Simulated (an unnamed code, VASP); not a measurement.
## HfO2 in VASP and in the unnamed code

INCAR

```
SYSTEM = HfO2
  PREC = Accurate
  ENCUT = 520
  EDIFF = 1E-6
  ISMEAR = 0
  SIGMA = 0.05
  LREAL = .FALSE.
  LASPH = .TRUE.
  NELM = 100
  ALGO = Normal
  ISIF = 2
  LWAVE = .FALSE.
  LCHARG = .TRUE.
  GGA = PE
  LELF = .TRUE.
  LVHAR = .TRUE.
  NBANDS = 31
```

The input KPOINTS:

```
Automatic mesh
0
G
  6 6 4
  0 0 0
```

Contents of POSCAR:

```
HfO2
1.0
    3.6043047840      0.0000000000      0.0000000000
    0.0000000000      3.6043047840      0.0000000000
    0.0000000000      0.0000000000      5.2639672632
Hf O
2 4
Direct
    0.5000000000      0.5000000000      0.5000000000
    0.0000000000      0.0000000000      0.0000000000
    0.0000000000      0.5103317741      0.6869135947
    0.5000000000      0.0103317741      0.8004094051
    0.5000000000      0.0103317741      0.3004094051
    0.0000000000      0.5103317741      0.1869135947
```

Input for the unnamed code:

```yaml
crystal:
  lattice:
    - [3.604304784, 0.0, 0.0]
    - [0.0, 3.604304784, 0.0]
    - [0.0, 0.0, 5.2639672632]
  atoms:
    - { symbol: Hf, position: [0.5, 0.5, 0.5] }
    - { symbol: Hf, position: [0.0, 0.0, 0.0] }
    - { symbol: O, position: [0.0, 0.5103317741, 0.6869135947] }
    - { symbol: O, position: [0.5, 0.0103317741, 0.8004094051] }
    - { symbol: O, position: [0.5, 0.0103317741, 0.3004094051] }
    - { symbol: O, position: [0.0, 0.5103317741, 0.1869135947] }
basis:
  ecutwfc: 420
kpoints:
  mp_grid: { grid: [6, 6, 4] }
hamiltonian:
  xc: pbe
scf:
  occupations: { method: gaussian, width: 0.05 }
output:
  forces: true
  stress: true
  eigenvalues: true
```

Change from the starting cell: all O atoms moved -0.050 Å, as atom 3 towards its neighbour atom 2 (Hf) at 2.420 Å.

Alike in both runs: task single point; functional PBE; k mesh 6 × 6 × 4; occupations gaussian, width 0.05 eV; no spin polarisation.

|  | VASP | unnamed code |
| --- | --- | --- |
| version | VASP 6.6.1 | unnamed code |
| potentials or method | VASP PAW PBE potentials, release 64 (Hf_pv, O) | scalar-relativistic, plane waves, PAW |
| plane-wave cutoff (eV) | 520 | 420 |
| valence electrons in the cell | 44 | 76 |

```tsv
	VASP	unnamed code	unnamed code less VASP
gap on the k mesh at the Fermi level (eV)	4.65	4.68	+0.022
least direct gap on the mesh (eV)	4.72	4.74	+0.016
pressure (GPa)	-2.8	0.3	+3.13
traceless stress, the component that is largest in VASP (GPa)	-0.20	-0.14	+0.060
rms of the force components (eV/Å)	0.208	0.212	+0.0042
```

Atom by atom the forces differ by 0.024 eV/Å (rms over components). VASP's potentials hold 44 valence electrons a cell and the unnamed code's 76, so a difference there can come from the potentials and not from the codes.

Spin-orbit coupling is off throughout.

Run times:

- unnamed code: 13 s of wall time on 1 thread of an Arm Neoverse V2, started by `dft run input.yaml --threads 1 --pin off --max-ram 2560MiB --backend cpu --events-out ev --progress --plain --runs-dir out`.

Each time is that of a single run on a host shared with other jobs, which can slow it. A run may also have computed things that aren't shown. The unnamed code was a development build.
